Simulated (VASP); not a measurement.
Wanted: the native input for a VASP 6.6.1 run.

| Property | Result |
| --- | --- |
| Task | single point |
| Functional | PBE |
| Potentials or basis | VASP PAW PBE potentials, release 64 (Mg, S) |
| Cutoff | 600 eV |
| k mesh | 8 × 8 × 2 |
| Occupations | gaussian, width 0.2 eV |
| Spin | no spin polarisation |
| Dipole correction | no |
| Further INCAR settings | ALGO = Normal; EDIFF = 1e-06; NBANDS = 29 |

The structure of Mg3S2 lies in POSCAR:

```
Mg3S2
1.0
    1.8269983268      3.1636339628      0.0068191765
   -1.8259659088      3.1637965751     -0.0052220656
   -0.0503325216     -0.0627959598     17.2977186218
Mg S
6 4
Direct
    0.5837920125      0.8340571338      0.1765594588
    0.9180937221      0.1687710954      0.6765447642
    0.2484668847      0.4974509450      0.8234858488
    0.2491799006      0.4987989340      0.3234887870
    0.9161655744      0.1661378298      0.9994022315
    0.5839473151      0.8340967397      0.4993823925
    0.2502885781      0.5002826935      0.0884311732
    0.2512326438      0.5021079078      0.5883469539
    0.9167098615      0.1663738369      0.4121272151
    0.5821235072      0.8319228840      0.9122311751
```

These files were run (other wordings do the same):

INCAR

```
  PREC = Accurate
  ENCUT = 600
  EDIFF = 1E-6
  ISMEAR = 0
  SIGMA = 0.2
  LREAL = F
  LASPH = T
  NELM = 120
  ALGO = Normal
  ISIF = 2
  LWAVE = F
  LCHARG = F
  GGA = PE
  NBANDS = 29
  GGA_COMPAT = F
```

KPOINTS

```
regular mesh
0
Gamma
  8 8 2
```

Potentials or basis: VASP PAW PBE potentials, release 64 (Mg, S).

Run with:

```console
$ cat potpaw_PBE.64/Mg/POTCAR potpaw_PBE.64/S/POTCAR > POTCAR
$ mpirun -np 1 vasp_std > vasp.out
```

Results of the run:

The pressure is -0.2 GPa, the largest force is 0.018 eV/Å and the band gap on the k mesh is zero (bands 18 and 19 overlap by 0.08 eV).

Caveat: semilocal functionals underestimate gaps, and a narrow one can read as zero.

Run time: 6.8 min on 1 thread of Oxide Virtual Turin-like Processor, on a shared host, peak memory 0.55 GiB.
